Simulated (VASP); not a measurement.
Here is a VASP 6.6.1 calculation.

File POSCAR:

```
HfTeS
1.0
    3.8288862416      0.0000000000      0.0000000000
   -1.9144431208      3.3159127535      0.0000000000
    0.0000000000      0.0000000000     30.8910945856
Hf S Te
1 1 1
Direct
    0.0000000000      0.0000000000      0.2975449606
    0.3333333333      0.6666666667      0.3390056082
    0.6666666667      0.3333333333      0.2374877377
```

File INCAR.step1:

```
PREC = Accurate
ENCUT = 400
EDIFF = 1E-5
ISMEAR = -1
SIGMA = 0.02
LREAL = False
LASPH = True
NELM = 120
ALGO = Normal
ISIF = 2
LWAVE = True
LCHARG = False
LDIPOL = True
IDIPOL = 3
DIPOL = 0.5 0.5 0.291
GGA = PE
NBANDS = 18
GGA_COMPAT = False
NELMDL = -8
```

The input INCAR.step2:

```
PREC = Accurate
ENCUT = 400
EDIFF = 1E-6
ISMEAR = -1
SIGMA = 0.02
LREAL = False
LASPH = True
NELM = 120
ALGO = Normal
ISIF = 2
LWAVE = False
LCHARG = False
LDIPOL = True
IDIPOL = 3
DIPOL = 0.5 0.5 0.291
GGA = PE
LHFCALC = True
HFSCREEN = 0.2079
PRECFOCK = Normal
ISTART = 1
NBANDS = 18
GGA_COMPAT = False
```

KPOINTS

```
regular mesh
0
Gamma
  6 6 1
```

Potentials or basis: VASP PAW PBE potentials, release 64 (Hf_pv, S, Te).

Launch:

```sh
$ cat potpaw_PBE.64/Hf_pv/POTCAR potpaw_PBE.64/S/POTCAR potpaw_PBE.64/Te/POTCAR > POTCAR
$ cp INCAR.step1 INCAR
$ mpirun -np 1 vasp_std > vasp.out
$ cp INCAR.step2 INCAR
$ mpirun -np 1 vasp_std > vasp.out
```

(1) Estimate the largest force.

(2) Estimate the band gap on the k mesh.

Results:

(1) 0.130 eV/Å.

(2) 0.59 eV, indirect (least direct gap 1.27 eV).

Caveat: the PAW data sets were made with another functional, which shifts forces and pressure a little; spin-orbit coupling is left out, which moves the levels of the heavy elements.

The HSE06 single point behind this (3 atoms in its input) needed 38 min (wall time) on one MPI rank of AMD EPYC 7R43 (Zen 3). The host was shared with other jobs, which can slow a run.
